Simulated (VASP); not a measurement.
Rh, 1 atom in the cell. It takes space group Fm-3m (No. 225, cubic). The conventional cell has a = 3.804 Å, b = 3.804 Å, c = 3.804 Å, α = 90.00°, β = 90.00°, γ = 90.00°. Rh (site symmetry m-3m) has 12 Rh at 2.69 Å within 3.5 Å. 

```yaml
Program: VASP 6.6.1
Task: single point
Functional: r2SCAN
Potentials_or_basis: VASP PAW PBE potentials, release 64 (Rh_pv)
Cutoff: 550 eV
k_mesh: 8 × 8 × 8
Occupations: methfessel-paxton, width 0.1 eV
Spin: no spin polarisation
Dipole_correction: no
Further_INCAR_settings: ALGO = Normal; EDIFF = 1e-06; NBANDS = 14
```

Potentials or basis: VASP PAW PBE potentials, release 64 (Rh_pv).

Command:

```sh
$ cat potpaw_PBE.64/Rh_pv/POTCAR > POTCAR
$ cp INCAR.step1 INCAR
$ mpirun -np 1 vasp_std > vasp.out
$ cp INCAR.step2 INCAR
$ mpirun -np 1 vasp_std > vasp.out
```

Hardware: 1 thread of Intel Xeon 8481C, with other jobs on the host.

Question: How long does it take, and how much memory?

Answer: It took 30 s on 1 thread of Intel Xeon 8481C, with other jobs on the host, peak memory 0.14 GiB. Counts: k points 29.
